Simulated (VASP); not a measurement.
# C (P1) in VASP: single point with r2SCAN

Aim: the single point of C with r2SCAN.

All numbers are computed with VASP 6.6.1; they aren't measurements. Logs are shortened: lines on timing, memory, paths and dates and some standing lists are left out, and cuts for length are marked.

### Step 1. The cell of the first run

The typed cell holds 24 atoms: a = 5.067 Å, b = 5.067 Å, c = 7.600 Å, α = 60.00°, β = 60.00°, γ = 60.00°.

### Step 2. Single point, r2SCAN

Input file POSCAR:

```
C
1.0
    0.0000000000      3.5827330000      3.5827330000
    3.5827330000      0.0000000000      3.5827330000
    5.3741000000      5.3741000000      0.0000000000
C
24
Direct
    0.0056903487     -0.0094171126      0.0149593420
    0.1252489371      0.1582139947      0.0889197261
   -0.0045736034      0.0122906172      0.3431270352
    0.1370396566      0.0978667682      0.4383879161
   -0.0063118016     -0.0237540727      0.6872885692
    0.1314580238      0.1230058171      0.7729939897
   -0.0005054800      0.5016039431      0.0060741333
    0.1301879040      0.6170854764      0.1040798459
    0.0174245471      0.4913071948      0.3416435310
    0.1339381137      0.6252317714      0.4270591355
    0.0129934327      0.4985035167      0.6695913734
    0.1345478438      0.6125870948      0.7510794366
    0.5099869290     -0.0135879509      0.0141165963
    0.6273089566      0.1306467716      0.0866553469
    0.5137880774     -0.0097449349      0.3451042035
    0.6251585033      0.1302293528      0.4276397908
    0.5024913941     -0.0153063318      0.6801534210
    0.6044479173      0.1213343277      0.7503608976
    0.4930942384      0.5146894843     -0.0128183324
    0.6128944021      0.6309398440      0.0820939320
    0.5172025099      0.4906188935      0.3293400755
    0.6364849125      0.6279185471      0.4051940790
    0.5039250762      0.4847732164      0.6565469567
    0.6206083456      0.6140985108      0.7598124337
```

Input file INCAR.step1:

```
PREC     = Accurate       # precision mode
ENCUT    = 520            # plane-wave cutoff, eV
ISMEAR   = -1             # smearing method
SIGMA    = 0.146          # smearing width, eV
LREAL    = Auto         
LASPH    = True           # aspherical terms in the spheres
NELM     = 80             # most SCF steps
NBANDS   = 66             # bands
GGA      = PE             # functional
ALGO     = Normal         # electronic algorithm
EDIFF    = 1E-4           # SCF threshold, eV
LWAVE    = True           # write WAVECAR
LCHARG   = False          # write CHGCAR
```

Input file INCAR.step2:

```
PREC     = Accurate       # precision mode
ENCUT    = 520            # plane-wave cutoff, eV
EDIFF    = 1E-6           # SCF threshold, eV
ISMEAR   = -1             # smearing method
SIGMA    = 0.146          # smearing width, eV
LREAL    = Auto         
LASPH    = True           # aspherical terms in the spheres
NELM     = 80             # most SCF steps
ALGO     = Normal         # electronic algorithm
ISIF     = 2              # what is computed and relaxed
LWAVE    = False          # write WAVECAR
LCHARG   = False          # write CHGCAR
METAGGA  = R2SCAN         # meta-GGA
LMIXTAU  = True         
NBANDS   = 66             # bands
ISTART   = 1
```

Input file KPOINTS:

```
regular mesh
0
Gamma
  4 4 2
```

Potentials or basis: VASP PAW PBE potentials, release 64 (C).

Started as:

```sh
cat potpaw_PBE.64/C/POTCAR > POTCAR
cp INCAR.step1 INCAR
mpirun -np 1 vasp_std > vasp.out
cp INCAR.step2 INCAR
mpirun -np 1 vasp_std > vasp.out
```

OUTCAR:

```text
PREC = Accurate
   ENCUT = 520
   EDIFF = 1E-6
   ISMEAR = -1
   LREAL = Auto
   LASPH = True
   NELM = 80
   ISIF = 2
   METAGGA = R2SCAN
   ISTART = 1

 ion  position               nearest neighbor table
   1  0.006  0.991  0.015-   6 1.50   8 1.55  14 1.57   2 1.65
   2  0.125  0.158  0.089-   7 1.42   3 1.58  13 1.60   1 1.65
   3  0.995  0.012  0.343-  16 1.53   4 1.54   2 1.58  10 1.60
   4  0.137  0.098  0.438-   3 1.54   5 1.55  15 1.56   9 1.63
   5  0.994  0.976  0.687-  12 1.51   4 1.55  18 1.62   6 1.71
   6  0.131  0.123  0.773-   1 1.50  17 1.54  11 1.56   5 1.71
[... 16 lines left out ...]
  23  0.504  0.485  0.657-  18 1.51  12 1.53  22 1.56  24 1.66
  24  0.621  0.614  0.760-  19 1.41  17 1.53  11 1.62  23 1.66

  LATTYP: Found a face centered orthorhombic cell.
 ALAT       =     5.0667495990
 B/A-ratio  =     1.7320508076
 C/A-ratio  =     2.4494899707

  Lattice vectors:

 A1 = (   5.3741000000,   5.3741000000,   0.0000000000)
 A2 = (   1.7913670000,   5.3741000000,  -3.5827330000)
 A3 = (   0.0000000000,   3.5827330000,   3.5827330000)

Analysis of symmetry for initial positions (statically):
=====================================================================
 Subroutine PRICEL returns:
 Original cell was already a primitive cell.

 Routine SETGRP: Setting up the symmetry group for a
 face centered orthorhombic supercell.

 Subroutine GETGRP returns: Found  1 space group operations
 (whereof  1 operations were pure point group operations)
 out of a pool of  8 trial point group operations.

The static configuration has the point symmetry C_1 .

Analysis of symmetry for dynamics (positions and initial velocities):
=====================================================================
 Subroutine PRICEL returns:
 Original cell was already a primitive cell.

 Routine SETGRP: Setting up the symmetry group for a
 face centered orthorhombic supercell.

 Subroutine GETGRP returns: Found  1 space group operations
 (whereof  1 operations were pure point group operations)
 out of a pool of  8 trial point group operations.

The dynamic configuration has the point symmetry C_1 .

 Subroutine INISYM returns: Found  1 space group operations
 (whereof  1 operations are pure point group operations),
 and found     1 'primitive' translations

----------------------------------------------------------------------------------------

                                     Primitive cell

  volume of cell :     137.9636

  direct lattice vectors                    reciprocal lattice vectors
     0.000000000  3.582733000  3.582733000    -0.139558265  0.139558265  0.139558265
     3.582733000  0.000000000  3.582733000     0.139558265 -0.139558265  0.139558265
     5.374100000  5.374100000  0.000000000     0.093038834  0.093038834 -0.093038834

  length of vectors
     5.066749599  5.066749599  7.600125106     0.241722005  0.241722005  0.161147988

  position of ions in fractional coordinates (direct lattice)
     0.005690349  0.990582887  0.014959342
     0.125248937  0.158213995  0.088919726
     0.995426397  0.012290617  0.343127035
     0.137039657  0.097866768  0.438387916
     0.993688198  0.976245927  0.687288569
     0.131458024  0.123005817  0.772993990
[... 16 lines left out ...]
     0.503925076  0.484773216  0.656546957
     0.620608346  0.614098511  0.759812434

  ion indices of the primitive-cell ions
   primitive index   ion index
                 1           1
                 2           2
                 3           3
                 4           4
                 5           5
                 6           6
[... 16 lines left out ...]
                23          23
                24          24

----------------------------------------------------------------------------------------

 KPOINTS: regular mesh

Automatic generation of k-mesh.
 Grid dimensions read from file:
 generate k-points for:    4    4    2

 Generating k-lattice:

  Cartesian coordinates                     Fractional coordinates (reciprocal lattice)
    -0.034889566  0.034889566  0.034889566     0.250000000  0.000000000  0.000000000
     0.034889566 -0.034889566  0.034889566     0.000000000  0.250000000  0.000000000
     0.046519417  0.046519417 -0.046519417     0.000000000  0.000000000  0.500000000

  Length of vectors
     0.060430501  0.060430501  0.080573994

  Shift w.r.t. Gamma in fractional coordinates (k-lattice)
     0.000000000  0.000000000  0.000000000

 -----------------------------------------------------------------------------
|                                                                             |
|           W    W    AA    RRRRR   N    N  II  N    N   GGGG   !!!           |
|           W    W   A  A   R    R  NN   N  II  NN   N  G    G  !!!           |
|           W    W  A    A  R    R  N N  N  II  N N  N  G       !!!           |
|           W WW W  AAAAAA  RRRRR   N  N N  II  N  N N  G  GGG   !            |
|           WW  WW  A    A  R   R   N   NN  II  N   NN  G    G                |
|           W    W  A    A  R    R  N    N  II  N    N   GGGG   !!!           |
|                                                                             |
|     Your reciprocal lattice and k-lattice belong to different lattice       |
|     classes:                                                                |
|                                                                             |
|        The reciprocal lattice is body-centered orthorhombic,                |
|        whereas your k-lattice is base-centered monoclinic.                  |
|                                                                             |
|     Results are often still useful ...                                      |
|                                                                             |
 -----------------------------------------------------------------------------

 WARNING: IBZKPT: internal override: KBLOWUP is changed to .FALSE.
      ... skipping the blow-up phase ...

 Subroutine IBZKPT returns following result:
 ===========================================

 Found     20 irreducible k-points:

 Following reciprocal coordinates:
            Coordinates               Weight
  0.000000  0.000000  0.000000      1.000000
  0.250000  0.000000  0.000000      2.000000
  0.500000  0.000000  0.000000      1.000000
  0.000000  0.250000  0.000000      2.000000
  0.250000  0.250000  0.000000      2.000000
  0.500000  0.250000  0.000000      2.000000
[... 12 lines left out ...]
  0.250000  0.500000  0.500000      2.000000
  0.500000  0.500000  0.500000      1.000000
   k-points           NKPTS =     20   k-points in BZ     NKDIM =     20   number of bands    NBANDS=     66
   number of dos      NEDOS =    301   number of ions     NIONS =     24
   total plane-waves  NPLWV =  96000
   dimension x,y,z NGX =    40 NGY =   40 NGZ =   60
   dimension x,y,z NGXF=    80 NGYF=   80 NGZF=  120
   ions per type =              24
   NGX,Y,Z   is equivalent  to a cutoff of  13.12, 13.12, 13.12 a.u.
   NGXF,Y,Z  is equivalent  to a cutoff of  26.25, 26.25, 26.25 a.u.
 SYSTEM =  unknown system
   PREC   = accura    normal or accurate (medium, high low for compatibility)
   ISTART =      1    job   : 0-new  1-cont  2-samecut
   ICHARG =      0    charge: 1-file 2-atom 10-const
   ISPIN  =      1    spin polarized calculation?
   LNONCOLLINEAR =      F non collinear calculations
   LSORBIT =      F    spin-orbit coupling
   LASPH  =      T    aspherical Exc in radial PAW
   ENCUT  =  520.0 eV  38.22 Ry    6.18 a.u.   9.42  9.42 14.13*2*pi/ulx,y,z
   NELM   =     80;   NELMIN=  2; NELMDL=  0     # of ELM steps
   EDIFF  = 0.1E-05   stopping-criterion for ELM
   LREAL  =      T    real-space projection
   EDIFFG = 0.1E-04   stopping-criterion for IOM
   NSW    =      0    number of steps for IOM
   IBRION =     -1    ionic relax: 0-MD 1-quasi-New 2-CG
   NFREE  =      0    steps in history (QN), initial steepest desc. (CG)
   ISIF   =      2    stress and relaxation
   ISYM   =      2    0-nonsym 1-usesym 2-fastsym
   POTIM  = 0.5000    time-step for ionic-motion
   TEBEG  =    0.0;   TEEND  =   0.0 temperature during run
   PSTRESS=    0.0 pullay stress
   NELECT =      96.0000    total number of electrons
   NUPDOWN=      -1.0000    fix difference up-down
   EMIN   =  10.00;   EMAX   =-10.00  energy-range for DOS
   EFERMI =   0.00;   METHOD = LEGACY
   ISMEAR =    -1;   SIGMA  =   0.15  broadening in eV -4-tet -1-fermi 0-gaus
   EFERMI_NEDOS =   21; number of points for ismear=-14 and -15
   IALGO  =     38    algorithm
   IMIX   =      4    mixing-type and parameters
     AMIX     =   0.40;   BMIX     =  1.00
     AMIX_MAG =   1.60;   BMIX_MAG =  1.00
  volume/ion in A,a.u.               =       5.75        38.79
  Fermi-wavevector in a.u.,A,eV,Ry     =   1.450698  2.741422 28.633799  2.104525
  Thomas-Fermi vector in A             =   2.568280
   LORBIT       =      0    0 simple, 1 ext, 2 COOP (PROOUT), +10 PAW based schemes
   METAGGA = R2SCAN    functional components
   LHFCALC =     F    Hartree Fock is set to
   AEXX    =    0.0000 exact exchange contribution
   IVDW    =     0    specifies the selected vdW correction
   LEPSILON=     F    determine dielectric tensor
   LRPA    =     F    only Hartree local field effects (RPA)
 non-spin polarized calculation
  energy-cutoff  :      520.00
  volume of cell :      137.96
 maximum number of plane-waves:      3747
 NGX is ok and might be reduce to    40

 number of electron      96.0000000 magnetization

 Free energy of the ion-electron system (eV)
  ---------------------------------------------------
  ext. energy  EPLUGINS =         0.00000000
  ---------------------------------------------------
  free energy    TOTEN  =      -232.03512980 eV

  energy without entropy =     -232.03512604  energy(sigma->0) =     -232.03512792

 E-fermi :  11.7207     XC(G=0): -14.1874

 val. band max:       10.0886444611   @ k =   0.0000   0.0000   0.0000
 cond. band min:      13.5779453160   @ k =   0.2500   0.2500   0.0000
 fundamental gap:      3.4893008549
 Fermi energy:        11.7207436874

 k-point     1 :       0.0000    0.0000    0.0000
  band No.  band energies     occupation
      1     -13.0718      2.00000
      2     -10.0116      2.00000
      3      -9.9679      2.00000
      4      -7.5491      2.00000
      5      -7.3595      2.00000
      6      -7.0780      2.00000
[... 1249 lines left out ...]
     59      17.9748      0.00000
     60      18.0548      0.00000
 [bands above 60 left out]

------------------------ aborting loop because EDIFF is reached ----------------------------------------

  FORCE on cell =-STRESS in cart. coord.  units (eV):
  Direction    XX          YY          ZZ          XY          YZ          ZX
  --------------------------------------------------------------------------------------
  -------------------------------------------------------------------------------------
  Total       -2.1752762     -2.7328639     -1.2802773      1.0224127     -0.3597023      1.1708941
  in kB      -25.2615712    -31.7368599    -14.8679131     11.8733199     -4.1772378     13.5976407
  external PRESSURE =     -23.9554481 kB  Pullay stress =       0.0000000 kB

 VOLUME and BASIS-vectors are now :
 -----------------------------------------------------------------------------
  energy-cutoff  :      520.00
  volume of cell :      137.96
      direct lattice vectors                 reciprocal lattice vectors
     0.000000000  3.582733000  3.582733000    -0.139558265  0.139558265  0.139558265
     3.582733000  0.000000000  3.582733000     0.139558265 -0.139558265  0.139558265
     5.374100000  5.374100000  0.000000000     0.093038834  0.093038834 -0.093038834

 POSITION                                       TOTAL-FORCE (eV/Angst)
 -----------------------------------------------------------------------------------
      3.62939      0.10078      3.56938         2.515750     -0.531633      1.647261
      1.04470      0.92660      1.01557        -3.511546      2.892558     -5.567433
      1.88803      5.41035      3.61038        -1.205354      1.860231      0.199827
      2.70657      2.84692      0.84161         1.507239     -2.214096      1.838970
      7.19119      7.25368      7.05775         0.371527     -1.056279      3.205655
      4.59484      4.62513      0.91168        -3.565730     -2.942479     -2.223175
[... 16 lines left out ...]
      5.26516      5.33378      3.54224         2.883186      1.562780      1.283648
      6.28346      6.30678      4.42362        -3.205296     -2.508072      2.627060
 -----------------------------------------------------------------------------------
    total drift:                               -0.015523     -0.005454      0.011054

  FREE ENERGIE OF THE ION-ELECTRON SYSTEM (eV)
  ---------------------------------------------------
  free  energy   TOTEN  =      -232.0351297985 eV

  energy  without entropy=     -232.0351260438  energy(sigma->0) =     -232.03512792
```

Run time: 11 min. Hardware: 1 thread of Intel Xeon Platinum 8488C (Sapphire Rapids), shared host; peak memory 0.35 GiB.

What came out:

| Item | Value |
| --- | --- |
| Free energy | -232.0351 eV |
| Pressure | -2.4 GPa |
| Largest force | 7.190 eV/Å |
| Band gap on the k mesh | 3.49 eV |

Forces in eV/Å, atoms in the order of the input:
```
C    2.516 -0.532  1.647
C   -3.512  2.893 -5.567
C   -1.205  1.860  0.200
C    1.507 -2.214  1.839
C    0.372 -1.056  3.206
C   -3.566 -2.942 -2.223
C    0.821 -0.780  1.312
C   -2.081 -3.976  1.241
C    0.877  0.717 -1.414
C   -1.625 -1.878 -0.268
C    0.708  0.127 -2.992
C    2.586  0.422  0.133
C    1.825 -4.430  1.213
C   -0.630  1.326 -0.350
C   -0.009 -2.478  0.035
C   -2.281  0.545 -1.148
C   -0.468 -2.734 -0.570
C    0.729  6.369  2.724
C    1.935  5.650 -2.685
C   -1.273  2.477  0.712
C    2.761 -1.616 -0.301
C    0.335  3.196 -0.653
C    2.883  1.563  1.284
C   -3.205 -2.508  2.627
```

Stress tensor (GPa, compression positive):
```
-2.53  1.19  1.36
 1.19 -3.17 -0.42
 1.36 -0.42 -1.49
```

Levels at points of the mesh, in eV from the valence-band top:
| k point | band 45 | band 46 | band 47 | band 48 | band 49 | band 50 | band 51 | band 52 |
| --- | --- | --- | --- | --- | --- | --- | --- | --- |
| (0.00, 0.00, 0.00) | -2.37 | -0.84 | -0.39 | 0.00 | 3.86 | 3.98 | 4.28 | 4.32 |
| (0.50, 0.00, 0.00) | -2.87 | -2.45 | -2.26 | -1.60 | 3.97 | 4.20 | 4.96 | 5.60 |
| (0.00, 0.50, 0.00) | -2.91 | -2.09 | -1.98 | -1.89 | 4.01 | 4.16 | 5.42 | 5.51 |
| (0.50, 0.50, 0.00) | -3.59 | -3.15 | -2.41 | -1.85 | 3.67 | 3.90 | 5.51 | 5.76 |
| (0.00, 0.00, 0.50) | -1.85 | -1.61 | -1.37 | -0.97 | 3.78 | 3.92 | 4.16 | 4.39 |
| (0.50, 0.00, 0.50) | -3.33 | -3.18 | -2.62 | -2.45 | 4.32 | 4.50 | 5.10 | 5.34 |
| (0.00, 0.50, 0.50) | -3.28 | -3.05 | -2.56 | -2.27 | 4.34 | 4.51 | 5.34 | 5.69 |
| (0.50, 0.50, 0.50) | -3.02 | -2.93 | -2.71 | -1.71 | 4.56 | 5.27 | 5.48 | 5.73 |

Caveat: the k points lie up to 0.51 Å⁻¹ apart; the atoms stand as in a frame of molecular dynamics; the PAW data sets were made with another functional, which shifts forces and pressure a little.
